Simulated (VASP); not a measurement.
# MnNbB3 (Amm2) in VASP: single point with PBE

Aim: the single point of MnNbB3 with PBE.

Everything below comes from runs of VASP 6.6.1. Logs are shortened: lines on timing, memory, paths and dates and some standing lists are left out, and cuts for length are marked.

## 1. The cell of the first run

The structure is orthorhombic, space group Amm2 (No. 38). Conventional cell: a = 4.773 Å, b = 2.896 Å, c = 6.756 Å, α = 90.00°, β = 90.00°, γ = 90.00°. Within 2.6 Å of Mn (site symmetry mm2) lie 9 B at 1.96 to 2.20 Å. Within 3.3 Å of Nb (site symmetry mm2) lie 8 B at 2.47 to 2.51 Å and 4 Mn at 2.86 Å and 2 Nb at 2.90 Å. B (site symmetry m) has 3 B at 1.80 to 1.83 Å and 3 Mn at 2.19 to 2.20 Å and 3 Nb at 2.47 to 2.50 Å within 2.6 Å. Within 2.4 Å of B (site symmetry mm2) lie 4 B at 1.80 Å and 3 Mn at 1.96 to 2.03 Å.

## 2. Single point, PBE

INCAR reads:

```
ALGO     = Normal         # electronic algorithm
EDIFF    = 1E-6           # SCF threshold, eV
ENCUT    = 500            # plane-wave cutoff, eV
GGA      = PE             # functional
GGA_COMPAT= F            
ISIF     = 2              # what is computed and relaxed
ISMEAR   = 0              # smearing method
LASPH    = T              # aspherical terms in the spheres
LCHARG   = F              # write CHGCAR
LREAL    = F              # projectors in reciprocal space
LWAVE    = F              # write WAVECAR
NBANDS   = 26             # bands
NELM     = 120            # most SCF steps
PREC     = Accurate       # precision mode
SIGMA    = 0.1            # smearing width, eV
```

KPOINTS reads:

```
k-points
0
Gamma
  4 6 6
```

POSCAR reads:

```
MnNbB3
1.0
    4.7729409067      0.0000000000      0.0000000000
    0.0000000000      1.4478886430      3.3779819595
    0.0000000000     -1.4478886430      3.3779819595
Mn Nb B
1 1 3
Direct
    0.0000000000      0.3118140056      0.3118140056
    0.5000000000      0.7176730972      0.7176730972
    0.8086751182      0.0173651804      0.0173651804
    0.1913248818      0.0173651804      0.0173651804
    0.0000000000      0.6017490395      0.6017490395
```

Potentials or basis: VASP PAW PBE potentials, release 64 (Mn_pv, Nb_sv, B).

On the command line:

```bash
$ cat potpaw_PBE.64/Mn_pv/POTCAR potpaw_PBE.64/Nb_sv/POTCAR potpaw_PBE.64/B/POTCAR > POTCAR
$ mpirun -np 1 vasp_std > vasp.out
```

OUTCAR:

```text
EDIFF = 1E-6
   ENCUT = 500
   GGA = PE
   ISIF = 2
   ISMEAR = 0
   LASPH = T
   LREAL = F
   NELM = 120
   PREC = Accurate

 ion  position               nearest neighbor table
   1  0.000  0.312  0.312-   5 1.96   5 2.03   5 2.03   4 2.19   3 2.19   4 2.20   3 2.20   4 2.20
                             3 2.20   2 2.86   2 2.86   2 2.86   2 2.86
   2  0.500  0.718  0.718-   3 2.47   4 2.47   3 2.47   4 2.47   3 2.50   4 2.50   5 2.51   5 2.51
                             1 2.86   1 2.86   1 2.86   1 2.86
   3  0.809  0.017  0.017-   5 1.80   5 1.80   4 1.83   1 2.19   1 2.20   1 2.20   2 2.47   2 2.47
                             2 2.50
   4  0.191  0.017  0.017-   5 1.80   5 1.80   3 1.83   1 2.19   1 2.20   1 2.20   2 2.47   2 2.47
                             2 2.50
   5  0.000  0.602  0.602-   3 1.80   4 1.80   3 1.80   4 1.80   1 1.96   1 2.03   1 2.03   2 2.51
                             2 2.51

  LATTYP: Found a base centered orthorhombic cell.
 ALAT       =     2.8957772860
 B/A-ratio  =     2.3330398894
 C/A-ratio  =     1.6482417104

  Lattice vectors:

 A1 = (   0.0000000000,   1.4478886430,  -3.3779819595)
 A2 = (   0.0000000000,   1.4478886430,   3.3779819595)
 A3 = (   4.7729409067,   0.0000000000,   0.0000000000)

Analysis of symmetry for initial positions (statically):
=====================================================================
 Subroutine PRICEL returns:
 Original cell was already a primitive cell.

 Routine SETGRP: Setting up the symmetry group for a
 base centered orthorhombic supercell.

 Subroutine GETGRP returns: Found  4 space group operations
 (whereof  4 operations were pure point group operations)
 out of a pool of  8 trial point group operations.

The static configuration has the point symmetry C_2v.

Analysis of symmetry for dynamics (positions and initial velocities):
=====================================================================
 Subroutine PRICEL returns:
 Original cell was already a primitive cell.

 Routine SETGRP: Setting up the symmetry group for a
 base centered orthorhombic supercell.

 Subroutine GETGRP returns: Found  4 space group operations
 (whereof  4 operations were pure point group operations)
 out of a pool of  8 trial point group operations.

The dynamic configuration has the point symmetry C_2v.

 Subroutine INISYM returns: Found  4 space group operations
 (whereof  4 operations are pure point group operations),
 and found     1 'primitive' translations
[... 101 lines left out ...]
   EDIFF  = 0.1E-05   stopping-criterion for ELM
   LREAL  =      F    real-space projection
   EDIFFG = 0.1E-04   stopping-criterion for IOM
   NSW    =      0    number of steps for IOM
   IBRION =     -1    ionic relax: 0-MD 1-quasi-New 2-CG
   NFREE  =      0    steps in history (QN), initial steepest desc. (CG)
   ISIF   =      2    stress and relaxation
   ISYM   =      2    0-nonsym 1-usesym 2-fastsym
   POTIM  = 0.5000    time-step for ionic-motion
   TEBEG  =    0.0;   TEEND  =   0.0 temperature during run
   PSTRESS=    0.0 pullay stress
   NELECT =      35.0000    total number of electrons
   NUPDOWN=      -1.0000    fix difference up-down
   EMIN   =  10.00;   EMAX   =-10.00  energy-range for DOS
   EFERMI =   0.00;   METHOD = LEGACY
   ISMEAR =     0;   SIGMA  =   0.10  broadening in eV -4-tet -1-fermi 0-gaus
   EFERMI_NEDOS =   21; number of points for ismear=-14 and -15
   IALGO  =     38    algorithm
   IMIX   =      4    mixing-type and parameters
     AMIX     =   0.40;   BMIX     =  1.00
     AMIX_MAG =   1.60;   BMIX_MAG =  1.00
  volume/ion in A,a.u.               =       9.34        63.01
  Fermi-wavevector in a.u.,A,eV,Ry     =   1.487172  2.810348 30.091759  2.211682
  Thomas-Fermi vector in A             =   2.600366
   LORBIT       =      0    0 simple, 1 ext, 2 COOP (PROOUT), +10 PAW based schemes
   GGA     = PE    functional components
   LHFCALC =     F    Hartree Fock is set to
   AEXX    =    0.0000 exact exchange contribution
   IVDW    =     0    specifies the selected vdW correction
   LEPSILON=     F    determine dielectric tensor
   LRPA    =     F    only Hartree local field effects (RPA)
 non-spin polarized calculation
 Gauss-broadening in eV      SIGMA  =   0.10
  energy-cutoff  :      500.00
  volume of cell :       46.69
 maximum number of plane-waves:      1222
 NGX is ok and might be reduce to    36
   NGX = 17   NGY = 13   NGZ = 13

 number of electron      35.0000000 magnetization

 Free energy of the ion-electron system (eV)
  ---------------------------------------------------
  ext. energy  EPLUGINS =         0.00000000
  ---------------------------------------------------
  free energy    TOTEN  =       -40.44788350 eV

  energy without entropy =      -40.43260976  energy(sigma->0) =      -40.44024663

 E-fermi :  10.5748     XC(G=0): -12.9244

 val. band max:       10.5679946054   @ k =   0.0000   0.3333   0.3333
 cond. band min:      10.5766994201   @ k =   0.0000   0.5000   0.1667
 fundamental gap:      0.0087048147
 Fermi energy:        10.5748164006

 k-point     1 :       0.0000    0.0000    0.0000
  band No.  band energies     occupation
      1     -44.6992      2.00000
      2     -37.9042      2.00000
      3     -37.7145      2.00000
      4     -37.4336      2.00000
      5     -20.8283      2.00000
      6     -20.7705      2.00000
[... 685 lines left out ...]
     25      16.1332      0.00000
     26      17.5686      0.00000

 [... further k-points ...]

------------------------ aborting loop because EDIFF is reached ----------------------------------------

  FORCE on cell =-STRESS in cart. coord.  units (eV):
  Direction    XX          YY          ZZ          XY          YZ          ZX
  --------------------------------------------------------------------------------------
  -------------------------------------------------------------------------------------
  Total       -0.0087785      0.0794580      0.0316439      0.0000000      0.0000000      0.0000000
  in kB       -0.3012466      2.7267136      1.0859051      0.0000000      0.0000000      0.0000000
  external PRESSURE =       1.1704574 kB  Pullay stress =       0.0000000 kB

 VOLUME and BASIS-vectors are now :
 -----------------------------------------------------------------------------
  energy-cutoff  :      500.00
  volume of cell :       46.69
      direct lattice vectors                 reciprocal lattice vectors
     4.772940907  0.000000000  0.000000000     0.209514431  0.000000000  0.000000000
     0.000000000  1.447888643  3.377981960     0.000000000  0.345330425  0.148017368
     0.000000000 -1.447888643  3.377981960     0.000000000 -0.345330425  0.148017368

 POSITION                                       TOTAL-FORCE (eV/Angst)
 -----------------------------------------------------------------------------------
      0.00000      0.00000      2.10660         0.000000      0.000000     -0.001591
      2.38647      0.00000      4.84857         0.000000      0.000000     -0.003743
      3.85976      0.00000      0.11732        -0.005780      0.000000     -0.001407
      0.91318      0.00000      0.11732         0.005780      0.000000     -0.001407
      0.00000      0.00000      4.06539         0.000000      0.000000      0.008149
 -----------------------------------------------------------------------------------
    total drift:                                0.000000      0.000000      0.000275

  FREE ENERGIE OF THE ION-ELECTRON SYSTEM (eV)
  ---------------------------------------------------
  free  energy   TOTEN  =       -40.4478835014 eV

  energy  without entropy=      -40.4326097607  energy(sigma->0) =      -40.44024663
```

stdout:

```text
POSCAR found type information on POSCAR MnNbB
 POSCAR found :  3 types and       5 ions
 scaLAPACK will be used
 LDA part: xc-table for (Slater+PW92), standard interpolation
 POSCAR, INCAR and KPOINTS ok, starting setup
 FFT: planning ... GRIDC
 FFT: planning ... GRID_SOFT
 FFT: planning ... GRID
 WAVECAR not read
 entering main loop
```

Run time: 73 s. Hardware: 1 thread of Intel Xeon 8481C, shared host; peak memory 0.2 GiB.

Results:

* Free energy: -40.4479 eV
* Pressure: 0.1 GPa
* Largest force: 0.008 eV/Å
* Band gap on the k mesh: zero (an odd number of electrons rules out a gap without spin polarisation)

Forces on the atoms (eV/Å):
```
Mn   0.000  0.000 -0.002
Nb   0.000  0.000 -0.004
B   -0.006  0.000 -0.001
B    0.006  0.000 -0.001
B    0.000  0.000  0.008
```

Caveat: the k points lie up to 0.39 Å⁻¹ apart, too coarse for converged energies and pressures of a metal; an odd number of electrons without spin polarisation forces a metal; a magnetic or distorted state may lie lower; the run has no spin polarisation.
